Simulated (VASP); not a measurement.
Here is a VASP 6.6.1 calculation.

The input INCAR:

```
SYSTEM = FeO
PREC = Accurate
ENCUT = 600
EDIFF = 1E-6
ISMEAR = 0
SIGMA = 0.05
LREAL = .FALSE.
LASPH = .TRUE.
NELM = 200
ALGO = Normal
ISIF = 2
LWAVE = .FALSE.
LCHARG = .FALSE.
LMAXMIX = 4
LDAU = .TRUE.
LDAUTYPE = 2
LDAUL = 2 -1
LDAUU = 7 0
LDAUJ = 0 0
LDAUPRINT = 1
GGA = PS
NBANDS = 14
GGA_COMPAT = .FALSE.
```

The input KPOINTS:

```
Automatic mesh
0
G
  8 8 8
  0 0 0
```

The input POSCAR:

```
FeO
1.0
    0.0000000000      2.1554001600      2.1554001600
    2.1554001600      0.0000000000      2.1554001600
    2.1554001600      2.1554001600      0.0000000000
Fe O
1 1
Direct
    0.0000000000      0.0000000000      0.0000000000
    0.5000000000      0.5000000000      0.5000000000
```

Potentials or basis: VASP PAW PBE potentials, release 64 (Fe, O).

Command:

```bash
$ cat potpaw_PBE.64/Fe/POTCAR potpaw_PBE.64/O/POTCAR > POTCAR
$ mpirun -np 1 vasp_std > vasp.out
```

Question: Estimate the pressure.

Answer: -23.6 GPa.

Question: Predict the band gap on the k mesh.

Answer: 3.84 eV (least direct gap 4.21 eV).

Eigenvalues of the final occupation matrices:
```
    site  spin  trace               eigenvalues
site 1 d     1   3.15  0.11 0.11 0.98 0.98 0.98
site 1 d     2   3.15  0.11 0.11 0.98 0.98 0.98
```

Caveat: the cell stands under tension; the PAW data sets were made with another functional, which shifts forces and pressure a little; the run has no spin polarisation. A k mesh can miss the band edges.

Time and hardware: the PBEsol+U single point behind this (2 atoms in its input) took 5.8 s of wall time on one MPI rank of Intel Xeon 8481C. The host was shared, so the time is rough.
